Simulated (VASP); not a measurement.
# NaHfO (P4/mmm) in VASP: a series of runs

Runs on NaHfO. Level: PBE. Tasks: single point, relaxation of cell and atoms.

Everything below comes from runs of VASP 6.6.1. Logs are shortened: lines on timing, memory, paths and dates and some standing lists are left out, and cuts for length are marked.

## (1) The cell of the first run

It takes space group P4/mmm (No. 123, tetragonal). Conventional cell: a = 3.249 Å, b = 3.249 Å, c = 4.915 Å, α = 90.00°, β = 90.00°, γ = 90.00°. Na (site symmetry 4/mmm) has 4 O at 2.30 Å and 2 Hf at 2.46 Å within 3.0 Å. Within 3.4 Å of Hf (site symmetry 4/mmm) lie 2 Na at 2.46 Å and 4 Hf at 3.25 Å and 8 O at 3.36 Å. Within 3.0 Å of O (site symmetry 4/mmm) lie 4 Na at 2.30 Å.

The cell was generated, and may not be a known phase.

## (2) Single point, PBE

INCAR

```
ALGO = Normal ; EDIFF = 1E-6
ENCUT = 600 ; GGA = PE
GGA_COMPAT = False ; ISIF = 2
ISMEAR = 0 ; LASPH = True
LCHARG = False ; LREAL = False
LWAVE = False ; NBANDS = 18
NELM = 120 ; PREC = Accurate
SIGMA = 0.1
```

KPOINTS

```
k-points
0
Gamma
  6 6 4
```

POSCAR

```
NaHfO
1.0
    3.2494160400      0.0000000000      0.0000000000
    0.0000000000      3.2494160400      0.0000000000
    0.0000000000      0.0000000000      4.9154905700
Na Hf O
1 1 1
Direct
    0.5000000000      0.5000000000      0.5000000000
    0.5000000000      0.5000000000      0.0000000000
    0.0000000000      0.0000000000      0.5000000000
```

Potentials or basis: VASP PAW PBE potentials, release 64 (Na_pv, Hf_pv, O).

Command:

```console
$ cat potpaw_PBE.64/Na_pv/POTCAR potpaw_PBE.64/Hf_pv/POTCAR potpaw_PBE.64/O/POTCAR > POTCAR
$ mpirun -np 1 vasp_std > vasp.out
```

OUTCAR:

```text
EDIFF = 1E-6
   ENCUT = 600
   GGA = PE
   ISIF = 2
   ISMEAR = 0
   LASPH = True
   LREAL = False
   NELM = 120
   PREC = Accurate

 ion  position               nearest neighbor table
   1  0.500  0.500  0.500-   3 2.30   3 2.30   3 2.30   3 2.30   2 2.46   2 2.46
   2  0.500  0.500  0.000-   1 2.46   1 2.46
   3  0.000  0.000  0.500-   1 2.30   1 2.30   1 2.30   1 2.30

  LATTYP: Found a simple tetragonal cell.
 ALAT       =     3.2494160400
 C/A-ratio  =     1.5127304443

  Lattice vectors:

 A1 = (   3.2494160400,   0.0000000000,   0.0000000000)
 A2 = (   0.0000000000,   3.2494160400,   0.0000000000)
 A3 = (   0.0000000000,   0.0000000000,   4.9154905700)

Analysis of symmetry for initial positions (statically):
=====================================================================
 Subroutine PRICEL returns:
 Original cell was already a primitive cell.

 Routine SETGRP: Setting up the symmetry group for a
 simple tetragonal supercell.

 Subroutine GETGRP returns: Found 16 space group operations
 (whereof 16 operations were pure point group operations)
 out of a pool of 16 trial point group operations.

The static configuration has the point symmetry D_4h.

Analysis of symmetry for dynamics (positions and initial velocities):
=====================================================================
 Subroutine PRICEL returns:
 Original cell was already a primitive cell.

 Routine SETGRP: Setting up the symmetry group for a
 simple tetragonal supercell.

 Subroutine GETGRP returns: Found 16 space group operations
 (whereof 16 operations were pure point group operations)
 out of a pool of 16 trial point group operations.

The dynamic configuration has the point symmetry D_4h.

 Subroutine INISYM returns: Found 16 space group operations
 (whereof 16 operations are pure point group operations),
 and found     1 'primitive' translations

----------------------------------------------------------------------------------------

                                     Primitive cell

  volume of cell :      51.9012

  direct lattice vectors                    reciprocal lattice vectors
     3.249416040  0.000000000  0.000000000     0.307747604  0.000000000  0.000000000
     0.000000000  3.249416040  0.000000000     0.000000000  0.307747604  0.000000000
[... 80 lines left out ...]
   ICHARG =      2    charge: 1-file 2-atom 10-const
   ISPIN  =      1    spin polarized calculation?
   LNONCOLLINEAR =      F non collinear calculations
   LSORBIT =      F    spin-orbit coupling
   LASPH  =      T    aspherical Exc in radial PAW
   ENCUT  =  600.0 eV  44.10 Ry    6.64 a.u.   6.49  6.49  9.82*2*pi/ulx,y,z
   NELM   =    120;   NELMIN=  2; NELMDL= -5     # of ELM steps
   EDIFF  = 0.1E-05   stopping-criterion for ELM
   LREAL  =      F    real-space projection
   EDIFFG = 0.1E-04   stopping-criterion for IOM
   NSW    =      0    number of steps for IOM
   IBRION =     -1    ionic relax: 0-MD 1-quasi-New 2-CG
   NFREE  =      0    steps in history (QN), initial steepest desc. (CG)
   ISIF   =      2    stress and relaxation
   ISYM   =      2    0-nonsym 1-usesym 2-fastsym
   POTIM  = 0.5000    time-step for ionic-motion
   TEBEG  =    0.0;   TEEND  =   0.0 temperature during run
   PSTRESS=    0.0 pullay stress
   NELECT =      23.0000    total number of electrons
   NUPDOWN=      -1.0000    fix difference up-down
   EMIN   =  10.00;   EMAX   =-10.00  energy-range for DOS
   EFERMI =   0.00;   METHOD = LEGACY
   ISMEAR =     0;   SIGMA  =   0.10  broadening in eV -4-tet -1-fermi 0-gaus
   EFERMI_NEDOS =   21; number of points for ismear=-14 and -15
   IALGO  =     38    algorithm
   IMIX   =      4    mixing-type and parameters
     AMIX     =   0.40;   BMIX     =  1.00
     AMIX_MAG =   1.60;   BMIX_MAG =  1.00
  volume/ion in A,a.u.               =      17.30       116.75
  Fermi-wavevector in a.u.,A,eV,Ry     =   1.248126  2.358615 21.195392  1.557817
  Thomas-Fermi vector in A             =   2.382226
   LORBIT       =      0    0 simple, 1 ext, 2 COOP (PROOUT), +10 PAW based schemes
   GGA     = PE    functional components
   LHFCALC =     F    Hartree Fock is set to
   AEXX    =    0.0000 exact exchange contribution
   IVDW    =     0    specifies the selected vdW correction
   LEPSILON=     F    determine dielectric tensor
   LRPA    =     F    only Hartree local field effects (RPA)
 non-spin polarized calculation
 Gauss-broadening in eV      SIGMA  =   0.10
  energy-cutoff  :      600.00
  volume of cell :       51.90
 maximum number of plane-waves:      1771
 NGX is ok and might be reduce to    28

 number of electron      23.0000000 magnetization

 Free energy of the ion-electron system (eV)
  ---------------------------------------------------
  ext. energy  EPLUGINS =         0.00000000
  ---------------------------------------------------
  free energy    TOTEN  =       -14.04105823 eV

  energy without entropy =      -14.03041608  energy(sigma->0) =      -14.03573715

 E-fermi :   3.2313     XC(G=0): -10.0323

 val. band max:        3.2179277938   @ k =   0.3333   0.0000   0.0000
 cond. band min:       3.2773898307   @ k =   0.5000   0.5000   0.5000
 fundamental gap:      0.0594620369
 Fermi energy:         3.2312851530

 k-point     1 :       0.0000    0.0000    0.0000
  band No.  band energies     occupation
      1     -29.4823      2.00000
      2     -28.4437      2.00000
      3     -28.4437      2.00000
      4     -21.3762      2.00000
      5     -20.7648      2.00000
      6     -20.7648      2.00000
[... 481 lines left out ...]
      5     -20.9003      2.00000
      6     -20.7542      2.00000
[... 10 lines left out ...]
     17       8.9691      0.00000
     18       9.0151      0.00000

 [... further k-points ...]
[... 5 lines left out ...]
  --------------------------------------------------------------------------------------
  -------------------------------------------------------------------------------------
  Total       -5.6702614     -5.6702614      9.1227133      0.0000000      0.0000000     -0.0000000
  in kB     -175.0395364   -175.0395364    281.6158549      0.0000000      0.0000000     -0.0000000
  external PRESSURE =     -22.8210726 kB  Pullay stress =       0.0000000 kB

 VOLUME and BASIS-vectors are now :
 -----------------------------------------------------------------------------
  energy-cutoff  :      600.00
  volume of cell :       51.90
      direct lattice vectors                 reciprocal lattice vectors
     3.249416040  0.000000000  0.000000000     0.307747604  0.000000000  0.000000000
     0.000000000  3.249416040  0.000000000     0.000000000  0.307747604  0.000000000
     0.000000000  0.000000000  4.915490570     0.000000000  0.000000000  0.203438494

 POSITION                                       TOTAL-FORCE (eV/Angst)
 -----------------------------------------------------------------------------------
      1.62471      1.62471      2.45775         0.000000      0.000000      0.000000
      1.62471      1.62471      0.00000         0.000000      0.000000      0.000000
      0.00000      0.00000      2.45775         0.000000      0.000000      0.000000
 -----------------------------------------------------------------------------------
    total drift:                                0.000000      0.000000      0.000000

  FREE ENERGIE OF THE ION-ELECTRON SYSTEM (eV)
  ---------------------------------------------------
  free  energy   TOTEN  =       -14.0410582251 eV

  energy  without entropy=      -14.0304160767  energy(sigma->0) =      -14.03573715
```

OSZICAR:

```text
N       E                     dE             d eps       ncg     rms          rms(c)
DAV:   1     0.163852522089E+03    0.16385E+03   -0.13499E+04  1080   0.149E+03
DAV:   2    -0.572900480517E+01   -0.16958E+03   -0.16439E+03  1210   0.372E+02
DAV:   3    -0.183005883529E+02   -0.12572E+02   -0.12312E+02  1346   0.866E+01
DAV:   4    -0.185652046692E+02   -0.26462E+00   -0.26296E+00  1226   0.126E+01
DAV:   5    -0.185697052947E+02   -0.45006E-02   -0.44992E-02  1254   0.171E+00    0.190E+01
DAV:   6    -0.154529031715E+02    0.31168E+01   -0.39318E+01  1206   0.300E+01    0.223E+01
DAV:   7    -0.143343000570E+02    0.11186E+01   -0.16420E+01  1328   0.125E+01    0.980E+00
DAV:   8    -0.144131132306E+02   -0.78813E-01   -0.63194E+00  1268   0.899E+00    0.569E+00
DAV:   9    -0.140374998487E+02    0.37561E+00   -0.34782E+00  1472   0.526E+00    0.606E-01
DAV:  10    -0.140413239846E+02   -0.38241E-02   -0.76023E-02  1162   0.139E+00    0.249E-01
DAV:  11    -0.140412419234E+02    0.82061E-04   -0.24230E-03  1248   0.258E-01    0.156E-01
DAV:  12    -0.140411721434E+02    0.69780E-04   -0.48169E-03  1492   0.226E-01    0.120E-01
DAV:  13    -0.140410627013E+02    0.10944E-03   -0.55904E-04  1360   0.892E-02    0.248E-02
DAV:  14    -0.140410601918E+02    0.25095E-05   -0.21122E-05  1194   0.234E-02    0.945E-03
DAV:  15    -0.140410582244E+02    0.19674E-05   -0.12558E-05   990   0.111E-02    0.139E-03
DAV:  16    -0.140410582251E+02   -0.75124E-09   -0.42299E-07   578   0.410E-03
   1 F= -.14041058E+02 E0= -.14035737E+02  d E =-.106421E-01
```

stdout:

```text
POSCAR found type information on POSCAR NaHfO
 POSCAR found :  3 types and       3 ions
 scaLAPACK will be used
 LDA part: xc-table for (Slater+PW92), standard interpolation
 POSCAR, INCAR and KPOINTS ok, starting setup
 FFT: planning ... GRIDC
 FFT: planning ... GRID_SOFT
 FFT: planning ... GRID
 WAVECAR not read
 entering main loop
```

Run time: 37 s. Hardware: 1 thread of Intel Xeon 8481C, shared host; peak memory 0.2 GiB.

Results:

```
Free energy            : -14.0411 eV
Pressure               : -2.3 GPa
Band gap on the k mesh : zero (an odd number of electrons rules out a gap without spin polarisation)
```

Caveat: the stress differs along the axes, from -18 to 28 GPa; spin-orbit coupling is left out, which moves the levels of the heavy elements.

(Continued in part 2 of 2.)

The gap in the log of VASP goes by the Fermi energy; the results here count the filled bands.